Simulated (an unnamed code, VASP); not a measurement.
**MgS5: VASP beside the unnamed code**

```
Mg S
1.0
     5.33869    0.00000    0.00000
    -2.66934    4.62344    0.00000
     0.00000    0.00000    4.93047
Mg S
1 5
Direct
  0.00000 0.00000 0.50000
  0.66667 0.33333 0.69686
  0.00000 0.00000 0.00000
  0.66667 0.33333 0.30314
  0.33333 0.66667 0.30314
  0.33333 0.66667 0.69686
```

Change from the starting cell: species swapped into the BaSn5 type (P6/mmm, No. 191).

Alike in both runs: functional PBE; k mesh 12 × 12 × 8; occupations gaussian, width 0.1 eV; no spin polarisation.

The unnamed code relaxed the structure, and its values are those at the end. VASP's run is a single point on that final structure, the one shown.

```csv
,VASP,unnamed code
version,VASP 6.6.1,unnamed code
potentials or method,"VASP PAW PBE potentials, release 64 (Mg, S)","scalar-relativistic, plane waves, PAW"
plane-wave cutoff (eV),520,420
valence electrons in the cell,32,40
```

|  | VASP | unnamed code | unnamed code less VASP |
| --- | --- | --- | --- |
| gap on the k mesh at the Fermi level (eV) | none | none | - |
| pressure (GPa) | -0.5 | 0.0 | +0.48 |
| rms of the force components (eV/Å) | 0.102 | 0.002 | -0.1009 |

A gap of «none» marks a metal or a gap that the smearing closes. VASP's potentials hold 32 valence electrons a cell and the unnamed code's 40, so a difference there can come from the potentials and not from the codes.

Run times:

|  | VASP | unnamed code |
| --- | --- | --- |
| wall time | not given | 38 s |
| run on | 1 core | 1 thread |
| processor | Intel Xeon 8259CL | Arm Neoverse V1 |
| launch command | `mpirun -np 1 vasp_std > vasp.out` | `dft run input.yaml --threads 1 --pin off --max-ram 2560MiB --backend cpu --events-out ev --progress --plain --runs-dir out` |

Each time is that of a single run on a shared host, so it is rough. The unnamed code's time covers its whole relaxation, of 2 steps. The unnamed code was a development build.
